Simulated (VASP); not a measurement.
Wanted: the native input for a VASP 6.6.1 run.

```yaml
Task: single point
Functional: PBEsol
Dispersion: D3(BJ)
Potentials_or_basis: VASP PAW PBE potentials, release 64 (Te, W_sv)
Cutoff: 400 eV
k_mesh: 12 × 12 × 1
Occupations: gaussian, width 0.04 eV
Spin: no spin polarisation
Dipole_correction: yes
Further_INCAR_settings: ALGO = Normal; EDIFF = 1e-06; NBANDS = 20; NELMDL = -8
```

The structure of Te2W lies in POSCAR:

```
Te2W
1.0
    3.4469946668      0.0000000000      0.0000000000
   -1.7234973334      2.9851849482      0.0000000000
    0.0000000000      0.0000000000     25.4600000000
Te W
2 1
Direct
    0.6666666667      0.3333333333      0.5745940708
    0.6666666667      0.3333333333      0.7178976330
    0.3333333333      0.6666666667      0.6462510019
```

The input as run:

INCAR

```
ALGO = Normal ; DIPOL = 0.5 0.5 0.646
EDIFF = 1E-6 ; ENCUT = 400
GGA = PS ; GGA_COMPAT = False
IDIPOL = 3 ; ISIF = 2
ISMEAR = 0 ; IVDW = 12
LASPH = True ; LCHARG = False
LDIPOL = True ; LREAL = False
LWAVE = False ; NBANDS = 20
NELM = 120 ; NELMDL = -8
PREC = Accurate ; SIGMA = 0.04
```

KPOINTS

```
k-points
0
Gamma
  12 12 1
```

Potentials or basis: VASP PAW PBE potentials, release 64 (Te, W_sv).

The run is started by

```bash
$ cat potpaw_PBE.64/Te/POTCAR potpaw_PBE.64/W_sv/POTCAR > POTCAR
$ mpirun -np 1 vasp_std > vasp.out
```

Results of the run:

* Largest force: 0.056 eV/Å
* Band gap on the k mesh: 1.32 eV (least direct gap 1.36 eV)
* Dispersion energy per atom: -0.361 eV

Caveat: the PAW data sets were made with another functional, which shifts forces and pressure a little; spin-orbit coupling is left out, which moves the levels of the heavy elements.

It took 120 s on 1 thread of Intel Xeon 8481C (shared host), peak memory 0.32 GiB.
